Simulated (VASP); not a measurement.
# Cs3I2 (R-3m) in VASP: a series of runs, part 2 of 2

VASP 6.6.1.

## (4) Relaxation of cell and atoms, PBE (atoms taken out)

The input, INCAR:

```
SYSTEM = Cs3I2
ALGO     = Normal         ! electronic algorithm
EDIFF    = 1E-7           ! SCF threshold, eV
EDIFFG   = -0.04          ! ionic threshold
ENCUT    = 500            ! plane-wave cutoff, eV
GGA      = PE             ! functional
GGA_COMPAT= .False.      
IBRION   = 2              ! ionic algorithm
ISIF     = 3              ! what is computed and relaxed
ISMEAR   = 0              ! smearing method
LASPH    = .True.         ! aspherical terms in the spheres
LCHARG   = .False.        ! write CHGCAR
LREAL    = .False.        ! projectors in reciprocal space
LWAVE    = .False.        ! write WAVECAR
NELM     = 120            ! most SCF steps
NELMIN   = 4            
NSW      = 90             ! ionic steps
PREC     = Accurate       ! precision mode
SIGMA    = 0.1            ! smearing width, eV
```

The input, KPOINTS:

```
k-points
0
Gamma
  3 3 3
  0 0 0
```

The input, POSCAR:

```
Cs3I2
1.0
    4.6851910238      2.7049962988      4.7680085929
   -4.6851910238      2.7049962988      4.7680085929
    0.0000000000     -5.4099925976      4.7680085929
Cs I
3 2
Direct
    0.0000000000      0.5000000000      0.0000000000
    0.5000000000      0.0000000000      0.0000000000
    0.0000000000      0.0000000000      0.5000000000
    0.6524474634      0.6524474634      0.6524474634
    0.3475525366      0.3475525366      0.3475525366
```

Potentials or basis: VASP PAW PBE potentials, release 64 (Cs_sv, I).

The run is started by

```
$ cat potpaw_PBE.64/Cs_sv/POTCAR potpaw_PBE.64/I/POTCAR > POTCAR
$ mpirun -np 1 vasp_std > vasp.out
```

OUTCAR:

```text
SYSTEM = Cs3I2
   EDIFF = 1E-7
   EDIFFG = -0.04
   ENCUT = 500
   GGA = PE
   IBRION = 2
   ISIF = 3
   ISMEAR = 0
   LASPH = .True.
   LREAL = .False.
   NELM = 120
   NELMIN = 4
   NSW = 90
   PREC = Accurate

 ion  position               nearest neighbor table
   1  0.000  0.500  0.000-
   2  0.500  0.000  0.000-
   3  0.000  0.000  0.500-
   4  0.652  0.652  0.652-
   5  0.348  0.348  0.348-

  LATTYP: Found a trigonal (rhomboedric) cell.
 ALAT       =     7.2112360832
 COS(alpha) =     0.1557614618

  Lattice vectors:

 A1 = (   4.6851910238,   2.7049962988,   4.7680085929)
 A2 = (  -4.6851910238,   2.7049962988,   4.7680085929)
 A3 = (   0.0000000000,  -5.4099925976,   4.7680085929)

Analysis of symmetry for initial positions (statically):
=====================================================================
 Subroutine PRICEL returns:
 Original cell was already a primitive cell.
[... 155 lines left out ...]
  free energy    TOTEN  =       -10.79999175 eV

  energy without entropy =      -10.78020529  energy(sigma->0) =      -10.79009852

 E-fermi :   1.8011     XC(G=0):  -6.2059

 val. band max:        1.7423600557   @ k =   0.3333   0.3333   0.0000
 cond. band min:       1.8415325832   @ k =  -0.3333   0.3333   0.0000
 fundamental gap:      0.0991725275
 Fermi energy:         1.8010549313

 k-point     1 :       0.0000    0.0000    0.0000
  band No.  band energies     occupation
      1     -21.9790      2.00000
      2     -21.9518      2.00000
      3     -21.9518      2.00000
      4     -11.4246      2.00000
      5     -11.4221      2.00000
      6      -8.9699      2.00000
[... 151 lines left out ...]
     23       3.0948      0.00000
     24       3.1812      0.00000

------------------------ aborting loop because EDIFF is reached ----------------------------------------

  FORCE on cell =-STRESS in cart. coord.  units (eV):
  Direction    XX          YY          ZZ          XY          YZ          ZX
  --------------------------------------------------------------------------------------
  -------------------------------------------------------------------------------------
  Total        0.1797957      0.1797957      0.1605297      0.0000000     -0.0000000      0.0000000
  in kB        0.7945251      0.7945251      0.7093880      0.0000000     -0.0000000      0.0000000
  external PRESSURE =       0.7661461 kB  Pullay stress =       0.0000000 kB

 VOLUME and BASIS-vectors are now :
 -----------------------------------------------------------------------------
  energy-cutoff  :      500.00
  volume of cell :      362.56
      direct lattice vectors                 reciprocal lattice vectors
     4.685191024  2.704996299  4.768008593     0.106719235  0.061614379  0.069910389
    -4.685191024  2.704996299  4.768008593    -0.106719235  0.061614379  0.069910389
     0.000000000 -5.409992598  4.768008593     0.000000000 -0.123228758  0.069910389

 POSITION                                       TOTAL-FORCE (eV/Angst)
 -----------------------------------------------------------------------------------
     -2.34260      1.35250      2.38400        -0.000000      0.000000      0.000000
      2.34260      1.35250      2.38400         0.000000      0.000000      0.000000
      0.00000     -2.70500      2.38400         0.000000      0.000000      0.000000
      0.00000      0.00000      9.33263         0.000000      0.000000     -0.022434
      0.00000      0.00000      4.97140         0.000000      0.000000      0.022434
 -----------------------------------------------------------------------------------
    total drift:                                0.000000     -0.000000      0.000000

  FREE ENERGIE OF THE ION-ELECTRON SYSTEM (eV)
  ---------------------------------------------------
  free  energy   TOTEN  =       -10.7999917495 eV

  energy  without entropy=      -10.7802052875  energy(sigma->0) =      -10.79009852

 reached required accuracy - stopping structural energy minimisation
```

It took 96 s on 1 thread of Intel Xeon (Emerald Rapids), shared host; peak memory 0.41 GiB.

What came out:

```yaml
Free_energy: -10.8000 eV
Pressure_after_relaxing: 0.1 GPa
Largest_force_after_relaxing: 0.022 eV/Å
Band_gap_on_the_k_mesh: zero (an odd number of electrons rules out a gap without spin polarisation)
```

Forces in eV/Å, atoms in the order of the input:
```
Cs   0.000  0.000  0.000
Cs   0.000  0.000  0.000
Cs   0.000  0.000  0.000
I    0.000  0.000 -0.022
I    0.000  0.000  0.022
```

Final structure:
```cif
data_structure
_symmetry_space_group_name_H-M 'P 1'
_symmetry_Int_Tables_number 1
_cell_length_a 7.2112
_cell_length_b 7.2112
_cell_length_c 7.2112
_cell_angle_alpha 81.039
_cell_angle_beta 81.039
_cell_angle_gamma 81.039
_cell_volume 362.56
loop_
_atom_site_label
_atom_site_type_symbol
_atom_site_fract_x
_atom_site_fract_y
_atom_site_fract_z
_atom_site_occupancy
Cs1 Cs 0.00000 0.50000 0.00000 1
Cs2 Cs 0.50000 0.00000 0.00000 1
Cs3 Cs 0.00000 0.00000 0.50000 1
I1 I 0.65245 0.65245 0.65245 1
I2 I 0.34755 0.34755 0.34755 1
```

Caveat: the cell differs from its parent crystal (atoms taken out); the relaxation stopped at its first step, so nothing moved; spin-orbit coupling is left out, which moves the levels of the heavy elements.

## (5) Summary

| task | cell | k mesh | gap on the mesh (eV) | pressure (GPa) | largest force (eV/Å) |
| --- | --- | --- | --- | --- | --- |
| single point | a = 7.600 Å, 5 atoms, atomic positions A | 2 × 2 × 2 | none | 2.3 | 0.97 |
| single point | a = 7.211 Å, angles 81.0°, 5 atoms, atomic positions B | 3 × 3 × 3 | none | 0.1 | 0.02 |
| relaxation of cell and atoms | relaxed from a = 7.211 Å, angles 81.0°, 5 atoms, atomic positions B | 3 × 3 × 3 | none | 0.1 | 0.02 |

Alike in all rows: level PBE; potentials or basis VASP PAW PBE potentials, release 64 (Cs_sv, I); no spin polarisation; cutoff (eV) 500; smearing gaussian 0.1 eV.

Caveats: some runs use coarse meshes; spin-orbit coupling is left out, which moves the levels of the heavy elements; the relaxation stopped at its first step, so nothing moved (at least some runs).

Total energies depend on the potentials used, so only differences within one code and one set of settings carry meaning.

The gap in the log of VASP goes by the Fermi energy; the results here count the filled bands.